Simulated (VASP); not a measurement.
# AgO in VASP: notebook

Runs on AgO. Level: PBEsol. Tasks: single point.

Program: VASP 6.6.1. These are calculated values, not measurements. Logs are shortened: lines on timing, memory, paths and dates and some standing lists are left out, and cuts for length are marked.

### Step 1. The cell of the first run

It takes space group F-43m (No. 216, cubic). The conventional cell has a = 4.575 Å, b = 4.575 Å, c = 4.575 Å, α = 90.00°, β = 90.00°, γ = 90.00°. Ag (site symmetry -43m) has 4 O at 1.98 Å within 2.6 Å. O (site symmetry -43m) has 4 Ag at 1.98 Å within 2.6 Å.

### Step 2. Single point, PBEsol (strain -0.050 along x and y, -0.050 along z)

Input file INCAR:

```
SYSTEM = AgO
ALGO = Normal ; EDIFF = 1E-6
ENCUT = 520 ; GGA = PS
ISIF = 2 ; ISMEAR = 0
LASPH = .TRUE. ; LCHARG = .FALSE.
LREAL = .FALSE. ; LWAVE = .FALSE.
NBANDS = 16 ; NELM = 60
PREC = Accurate ; SIGMA = 0.15
```

Input file KPOINTS:

```
k-points
0
G
  18 18 18
  0 0 0
```

Input file POSCAR:

```
AgO
1.0
    0.0000000000      2.2876000000      2.2876000000
    2.2876000000      0.0000000000      2.2876000000
    2.2876000000      2.2876000000      0.0000000000
Ag O
1 1
Direct
    0.0000000000      0.0000000000      0.0000000000
    0.7500000000      0.7500000000      0.7500000000
```

Potentials or basis: VASP PAW PBE potentials, release 64 (Ag, O).

The run is started by

```sh
$ cat potpaw_PBE.64/Ag/POTCAR potpaw_PBE.64/O/POTCAR > POTCAR
$ mpirun -np 1 vasp_std > vasp.out
```

OUTCAR:

```text
SYSTEM = AgO
   EDIFF = 1E-6
   ENCUT = 520
   GGA = PS
   ISIF = 2
   ISMEAR = 0
   LASPH = .TRUE.
   LREAL = .FALSE.
   NELM = 60
   PREC = Accurate

 ion  position               nearest neighbor table
   1  0.000  0.000  0.000-   2 1.98   2 1.98   2 1.98   2 1.98
   2  0.750  0.750  0.750-   1 1.98   1 1.98   1 1.98   1 1.98

  LATTYP: Found a face centered cubic cell.
 ALAT       =     4.5752000000

  Lattice vectors:

 A1 = (   0.0000000000,   2.2876000000,   2.2876000000)
 A2 = (   2.2876000000,   0.0000000000,   2.2876000000)
 A3 = (   2.2876000000,   2.2876000000,   0.0000000000)

Analysis of symmetry for initial positions (statically):
=====================================================================
 Subroutine PRICEL returns:
 Original cell was already a primitive cell.

 Routine SETGRP: Setting up the symmetry group for a
 face centered cubic supercell.

 Subroutine GETGRP returns: Found 24 space group operations
 (whereof 24 operations were pure point group operations)
 out of a pool of 48 trial point group operations.

The static configuration has the point symmetry T_d .

Analysis of symmetry for dynamics (positions and initial velocities):
=====================================================================
 Subroutine PRICEL returns:
 Original cell was already a primitive cell.

 Routine SETGRP: Setting up the symmetry group for a
 face centered cubic supercell.

 Subroutine GETGRP returns: Found 24 space group operations
 (whereof 24 operations were pure point group operations)
 out of a pool of 48 trial point group operations.

The dynamic configuration has the point symmetry T_d .

 Subroutine INISYM returns: Found 24 space group operations
 (whereof 24 operations are pure point group operations),
 and found     1 'primitive' translations

----------------------------------------------------------------------------------------

                                     Primitive cell

  volume of cell :      23.9425

  direct lattice vectors                    reciprocal lattice vectors
     0.000000000  2.287600000  2.287600000    -0.218569680  0.218569680  0.218569680
     2.287600000  0.000000000  2.287600000     0.218569680 -0.218569680  0.218569680
     2.287600000  2.287600000  0.000000000     0.218569680  0.218569680 -0.218569680

  length of vectors
     3.235154945  3.235154945  3.235154945     0.378573791  0.378573791  0.378573791

  position of ions in fractional coordinates (direct lattice)
     0.000000000  0.000000000  0.000000000
     0.750000000  0.750000000  0.750000000

  ion indices of the primitive-cell ions
   primitive index   ion index
                 1           1
                 2           2

----------------------------------------------------------------------------------------

 KPOINTS: k-points

Automatic generation of k-mesh.
 Grid dimensions read from file:
 generate k-points for:   18   18   18

 Generating k-lattice:

  Cartesian coordinates                     Fractional coordinates (reciprocal lattice)
    -0.012142760  0.012142760  0.012142760     0.055555556  0.000000000  0.000000000
     0.012142760 -0.012142760  0.012142760     0.000000000  0.055555556  0.000000000
     0.012142760  0.012142760 -0.012142760     0.000000000  0.000000000  0.055555556

  Length of vectors
     0.021031877  0.021031877  0.021031877

  Shift w.r.t. Gamma in fractional coordinates (k-lattice)
     0.000000000  0.000000000  0.000000000

 Subroutine IBZKPT returns following result:
 ===========================================

 Found    195 irreducible k-points:

 Following reciprocal coordinates:
            Coordinates               Weight
  0.000000  0.000000  0.000000      1.000000
  0.055556  0.000000  0.000000      8.000000
  0.111111  0.000000  0.000000      8.000000
  0.166667  0.000000  0.000000      8.000000
  0.222222  0.000000  0.000000      8.000000
  0.277778  0.000000  0.000000      8.000000
[... 16 lines left out ...]
 -0.277778  0.055556  0.000000     24.000000
 -0.222222  0.055556  0.000000     24.000000
 [... further k-points ...]
   k-points           NKPTS =    195   k-points in BZ     NKDIM =    195   number of bands    NBANDS=     16
   number of dos      NEDOS =    301   number of ions     NIONS =      2
   total plane-waves  NPLWV =  13824
   dimension x,y,z NGX =    24 NGY =   24 NGZ =   24
   dimension x,y,z NGXF=    48 NGYF=   48 NGZF=   48
   ions per type =               1   1
   NGX,Y,Z   is equivalent  to a cutoff of  12.33, 12.33, 12.33 a.u.
   NGXF,Y,Z  is equivalent  to a cutoff of  24.67, 24.67, 24.67 a.u.
 SYSTEM =  AgO
   PREC   = accura    normal or accurate (medium, high low for compatibility)
   ISTART =      0    job   : 0-new  1-cont  2-samecut
   ICHARG =      2    charge: 1-file 2-atom 10-const
   ISPIN  =      1    spin polarized calculation?
   LNONCOLLINEAR =      F non collinear calculations
   LSORBIT =      F    spin-orbit coupling
   LASPH  =      T    aspherical Exc in radial PAW
   ENCUT  =  520.0 eV  38.22 Ry    6.18 a.u.   6.02  6.02  6.02*2*pi/ulx,y,z
   NELM   =     60;   NELMIN=  2; NELMDL= -5     # of ELM steps
   EDIFF  = 0.1E-05   stopping-criterion for ELM
   LREAL  =      F    real-space projection
   EDIFFG = 0.1E-04   stopping-criterion for IOM
   NSW    =      0    number of steps for IOM
   IBRION =     -1    ionic relax: 0-MD 1-quasi-New 2-CG
   NFREE  =      0    steps in history (QN), initial steepest desc. (CG)
   ISIF   =      2    stress and relaxation
   ISYM   =      2    0-nonsym 1-usesym 2-fastsym
   POTIM  = 0.5000    time-step for ionic-motion
   TEBEG  =    0.0;   TEEND  =   0.0 temperature during run
   PSTRESS=    0.0 pullay stress
   NELECT =      17.0000    total number of electrons
   NUPDOWN=      -1.0000    fix difference up-down
   EMIN   =  10.00;   EMAX   =-10.00  energy-range for DOS
   EFERMI =   0.00;   METHOD = LEGACY
   ISMEAR =     0;   SIGMA  =   0.15  broadening in eV -4-tet -1-fermi 0-gaus
   EFERMI_NEDOS =   21; number of points for ismear=-14 and -15
   IALGO  =     38    algorithm
   IMIX   =      4    mixing-type and parameters
     AMIX     =   0.40;   BMIX     =  1.00
     AMIX_MAG =   1.60;   BMIX_MAG =  1.00
  volume/ion in A,a.u.               =      11.97        80.79
  Fermi-wavevector in a.u.,A,eV,Ry     =   1.460498  2.759942 29.021978  2.133055
  Thomas-Fermi vector in A             =   2.576941
   LORBIT       =      0    0 simple, 1 ext, 2 COOP (PROOUT), +10 PAW based schemes
   GGA     = PS    functional components
   LHFCALC =     F    Hartree Fock is set to
   AEXX    =    0.0000 exact exchange contribution
   IVDW    =     0    specifies the selected vdW correction
   LEPSILON=     F    determine dielectric tensor
   LRPA    =     F    only Hartree local field effects (RPA)
 non-spin polarized calculation
 Gauss-broadening in eV      SIGMA  =   0.15
  energy-cutoff  :      520.00
  volume of cell :       23.94
 maximum number of plane-waves:       657
   NGX = 13   NGY = 13   NGZ = 13

 number of electron      17.0000007 magnetization

 Free energy of the ion-electron system (eV)
  ---------------------------------------------------
  ext. energy  EPLUGINS =         0.00000000
  ---------------------------------------------------
  free energy    TOTEN  =        -7.36484976 eV

  energy without entropy =       -7.34429636  energy(sigma->0) =       -7.35457306

 E-fermi :   7.0783     XC(G=0): -12.1929

 val. band max:        7.0775596348   @ k =   0.2778   0.2222   0.0556
 cond. band min:       7.0870009169   @ k =   0.1111   0.0000   0.0000
 fundamental gap:      0.0094412821
 Fermi energy:         7.0783233547

 k-point     1 :       0.0000    0.0000    0.0000
  band No.  band energies     occupation
      1     -12.6398      2.00000
      2      -0.3865      2.00000
      3      -0.3865      2.00000
      4      -0.3865      2.00000
      5       3.1700      2.00000
      6       3.1700      2.00000
[... 8 lines left out ...]
     15      27.9013      0.00000
     16      27.9013      0.00000

 k-point     2 :       0.0556    0.0000    0.0000
  band No.  band energies     occupation
      1     -12.6233      2.00000
      2      -0.4016      2.00000
      3      -0.3674      2.00000
      4      -0.3674      2.00000
      5       3.1624      2.00000
      6       3.1624      2.00000
[... 8 lines left out ...]
     15      27.7558      0.00000
     16      27.7558      0.00000

 k-point     3 :       0.1111    0.0000    0.0000
  band No.  band energies     occupation
      1     -12.5767      2.00000
      2      -0.4343      2.00000
      3      -0.3132      2.00000
      4      -0.3132      2.00000
      5       3.1444      2.00000
      6       3.1444      2.00000
[... 8 lines left out ...]
     15      27.4364      0.00000
     16      27.4364      0.00000

 k-point     4 :       0.1667    0.0000    0.0000
  band No.  band energies     occupation
      1     -12.5058      2.00000
      2      -0.4539      2.00000
      3      -0.2326      2.00000
      4      -0.2326      2.00000
      5       3.1288      2.00000
      6       3.1288      2.00000
[... 8 lines left out ...]
     15      27.1537      0.00000
     16      27.1537      0.00000
[... 324 lines left out ...]
 k-point    22 :      -0.3333    0.0556    0.0000
  band No.  band energies     occupation
      1     -12.2146      2.00000
      2      -0.0770      2.00000
      3       0.0584      2.00000
      4       0.0774      2.00000
      5       3.1810      2.00000
      6       3.3549      2.00000
[... 8 lines left out ...]
     15      27.4600      0.00000
     16      28.5027      0.00000

 k-point    23 :      -0.2778    0.0556    0.0000
  band No.  band energies     occupation
      1     -12.2917      2.00000
      2      -0.2787      2.00000
      3      -0.0167      2.00000
      4       0.0142      2.00000
      5       3.0972      2.00000
      6       3.2776      2.00000
[... 8 lines left out ...]
     15      26.7108      0.00000
     16      28.1372      0.00000

 k-point    24 :      -0.2222    0.0556    0.0000
  band No.  band energies     occupation
      1     -12.3791      2.00000
      2      -0.4099      2.00000
      3      -0.1077      2.00000
      4      -0.0666      2.00000
      5       3.0558      2.00000
      6       3.2202      2.00000
[... 8 lines left out ...]
     15      26.2586      0.00000
     16      27.9896      0.00000

 [... further k-points ...]

------------------------ aborting loop because EDIFF is reached ----------------------------------------

  FORCE on cell =-STRESS in cart. coord.  units (eV):
  Direction    XX          YY          ZZ          XY          YZ          ZX
  --------------------------------------------------------------------------------------
  -------------------------------------------------------------------------------------
  Total        6.8471470      6.8471470      6.8471470      0.0000000      0.0000000      0.0000000
  in kB      458.1946078    458.1946078    458.1946078      0.0000000      0.0000000      0.0000000
  external PRESSURE =     458.1946078 kB  Pullay stress =       0.0000000 kB

 VOLUME and BASIS-vectors are now :
 -----------------------------------------------------------------------------
  energy-cutoff  :      520.00
  volume of cell :       23.94
      direct lattice vectors                 reciprocal lattice vectors
     0.000000000  2.287600000  2.287600000    -0.218569680  0.218569680  0.218569680
     2.287600000  0.000000000  2.287600000     0.218569680 -0.218569680  0.218569680
     2.287600000  2.287600000  0.000000000     0.218569680  0.218569680 -0.218569680

 POSITION                                       TOTAL-FORCE (eV/Angst)
 -----------------------------------------------------------------------------------
      0.00000      0.00000      0.00000         0.000000     -0.000000     -0.000000
      3.43140      3.43140      3.43140        -0.000000      0.000000      0.000000
 -----------------------------------------------------------------------------------
    total drift:                               -0.000002     -0.000002     -0.000001

  FREE ENERGIE OF THE ION-ELECTRON SYSTEM (eV)
  ---------------------------------------------------
  free  energy   TOTEN  =        -7.3648497597 eV

  energy  without entropy=       -7.3442963625  energy(sigma->0) =       -7.35457306
```

It took 75 s on 1 thread of Intel Xeon Platinum 8488C (Sapphire Rapids), shared host; peak memory 0.19 GiB.

Results:

| Item | Value |
| --- | --- |
| Free energy | -7.3648 eV |
| Pressure | 45.8 GPa |
| Band gap on the k mesh | zero (an odd number of electrons rules out a gap without spin polarisation) |

Levels at points of the mesh, in eV from the Fermi level:
```csv
k point,band 5,band 6,band 7,band 8,band 9,band 10,band 11,band 12,band 13,band 14
"(0.00, 0.00, 0.00)",-3.91,-3.91,-0.09,1.10,1.10,1.10,14.74,14.74,14.74,19.35
"(0.50, 0.00, 0.00)",-3.63,-3.63,-3.30,-0.11,-0.11,5.61,7.26,14.80,14.80,17.17
"(0.50, 0.50, 0.00)",-4.20,-3.40,-2.22,-1.80,-1.80,6.28,10.05,12.11,14.56,14.56
```

Caveat: the cell differs from its parent crystal (strain -0.050 along x and y, -0.050 along z); the cell stands under pressure; the PAW data sets were made with another functional, which shifts forces and pressure a little; an odd number of electrons without spin polarisation forces a metal; a magnetic or distorted state may lie lower.

### Step 3. Single point, PBEsol (strain -0.025 along x and y, -0.025 along z)

Input file INCAR:

```
ALGO = Normal
EDIFF = 1E-7
ENCUT = 520
GGA = PS
ISIF = 2
ISMEAR = 0
LASPH = True
LCHARG = False
LREAL = False
LWAVE = False
NBANDS = 16
NELM = 80
PREC = Accurate
SIGMA = 0.15
```

Input file KPOINTS:

```
k-points
0
Gamma
  18 18 18
```

Input file POSCAR:

```
AgO
1.0
    0.0000000000      2.3478000000      2.3478000000
    2.3478000000      0.0000000000      2.3478000000
    2.3478000000      2.3478000000      0.0000000000
Ag O
1 1
Direct
    0.0000000000      0.0000000000      0.0000000000
    0.7500000000      0.7500000000      0.7500000000
```

Potentials or basis: VASP PAW PBE potentials, release 64 (Ag, O).

The run is started by

```sh
$ cat potpaw_PBE.64/Ag/POTCAR potpaw_PBE.64/O/POTCAR > POTCAR
$ mpirun -np 1 vasp_std > vasp.out
```

Wall time 2.5 min (1 thread of Intel Xeon Platinum 8488C (Sapphire Rapids), shared host); peak memory 0.22 GiB.

It converged, with:

```yaml
Free_energy: -7.7898 eV
Pressure: 25.3 GPa
Band_gap_on_the_k_mesh: zero (an odd number of electrons rules out a gap without spin polarisation)
```

Levels at points of the mesh, in eV from the Fermi level:
```
           k point  band 5  band 6  band 7  band 8  band 9  band 10  band 11  band 12  band 13  band 14
(0.00, 0.00, 0.00)   -3.57   -3.57    0.05    1.00    1.00     1.00    14.40    14.40    14.40    19.05
(0.50, 0.00, 0.00)   -3.34   -3.34   -3.06   -0.07   -0.07     5.53     7.08    14.37    14.37    16.67
(0.50, 0.50, 0.00)   -3.81   -3.13   -2.05   -1.62   -1.62     6.12     9.59    11.76    14.05    14.05
```

Caveat: the cell differs from its parent crystal (strain -0.025 along x and y, -0.025 along z); the cell stands under pressure; the PAW data sets were made with another functional, which shifts forces and pressure a little; an odd number of electrons without spin polarisation forces a metal; a magnetic or distorted state may lie lower.

### Step 4. Single point, PBEsol (strain +0.025 along x and y, +0.025 along z)

Input file INCAR:

```
PREC = Accurate
ENCUT = 520
EDIFF = 1E-7
ISMEAR = 0
SIGMA = 0.15
LREAL = F
LASPH = T
NELM = 80
ALGO = Normal
ISIF = 2
LWAVE = F
LCHARG = F
GGA = PS
NBANDS = 16
```

Input file KPOINTS:

```
regular mesh
0
Gamma
  18 18 18
```

Input file POSCAR:

```
AgO
1.0
    0.0000000000      2.4682000000      2.4682000000
    2.4682000000      0.0000000000      2.4682000000
    2.4682000000      2.4682000000      0.0000000000
Ag O
1 1
Direct
    0.0000000000      0.0000000000      0.0000000000
    0.7500000000      0.7500000000      0.7500000000
```

The run is started by

```sh
$ cat potpaw_PBE.64/Ag/POTCAR potpaw_PBE.64/O/POTCAR > POTCAR
$ mpirun -np 1 vasp_std > vasp.out
```

Wall time 2.5 min (1 thread of Intel Xeon Platinum 8488C (Sapphire Rapids), shared host); peak memory 0.22 GiB.

The run converged. Its results:

```
Free energy            : -8.0905 eV
Pressure               : 0.8 GPa
Band gap on the k mesh : zero (an odd number of electrons rules out a gap without spin polarisation)
```

Levels at points of the mesh, in eV from the Fermi level:
```csv
k point,band 6,band 7,band 8,band 9,band 10,band 11,band 12,band 13
"(0.00, 0.00, 0.00)",-3.03,0.28,0.83,0.83,0.83,13.69,13.69,13.69
"(0.50, 0.00, 0.00)",-2.86,-2.68,-0.03,-0.03,5.30,6.77,13.56,13.56
"(0.50, 0.50, 0.00)",-2.71,-1.75,-1.31,-1.31,5.90,8.64,11.26,13.11
```

Caveat: the cell differs from its parent crystal (strain +0.025 along x and y, +0.025 along z); the PAW data sets were made with another functional, which shifts forces and pressure a little; an odd number of electrons without spin polarisation forces a metal; a magnetic or distorted state may lie lower.

(Part 1 of 2 ends here.)
